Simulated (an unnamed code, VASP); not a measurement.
**One calculation of Se, two programs**

```
CELL_PARAMETERS angstrom
4.35517 0.00000 0.00000
-2.17758 3.77169 0.00000
0.00000 0.00000 4.89996
ATOMIC_POSITIONS crystal
Se 0.21700 0.00000 0.16667
Se 0.00000 0.21700 0.83333
Se 0.78300 0.78300 0.50000
```

Change from the starting cell: zz strain of -1 %, crystal datasets.

Alike in both runs: task electric field gradients; functional LDA; k mesh 8 × 8 × 6; occupations fermi-dirac, width 0.03 eV; no spin polarisation.

```csv
,VASP,unnamed code
version,VASP 6.6.1,unnamed code
potentials or method,"VASP PAW LDA potentials, release 64 (Se), cutoff 520 eV","all-electron PAW with datasets made for the crystal, scalar-relativistic"
```

The unnamed code gave:

* gap on the k mesh at the Fermi level (eV): 1.11
* pressure (GPa): 2.3
* traceless stress, the component that is largest in VASP (GPa): 1.97
* rms of the force components (eV/Å): 0.614
* size of Vzz on the site where it differs most (V/Å²): 505.0

Problem. Which values does VASP return?

Solution. gap on the k mesh at the Fermi level (eV): 1.09; pressure (GPa): 2.6; traceless stress, the component that is largest in VASP (GPa): 2.09; rms of the force components (eV/Å): 0.653; size of Vzz on the site where it differs most (V/Å²): 483.5.

LDA's correlation is that of Perdew and Zunger in VASP and of Perdew and Wang (1992) in the unnamed code. Atom by atom the forces differ by 0.039 eV/Å (rms over components). The unnamed code ran all-electron here, and VASP with PAW potentials.

Time and hardware:

|  | VASP | unnamed code |
| --- | --- | --- |
| wall time | not given | 7.8 s |
| run on | 1 core | 1 thread |
| processor | Intel Xeon 8259CL | Intel Xeon Platinum 8488C (Sapphire Rapids) |
| launch command | `mpirun -np 1 vasp_std > vasp.out` | `dft run input.yaml --threads 1 --pin off --max-ram 6144MiB --backend cpu --events-out ev --progress --plain --runs-dir out` |

Each run was timed once on a shared host, so it is rough. A time includes anything else that the run computed. The unnamed code was a development build.
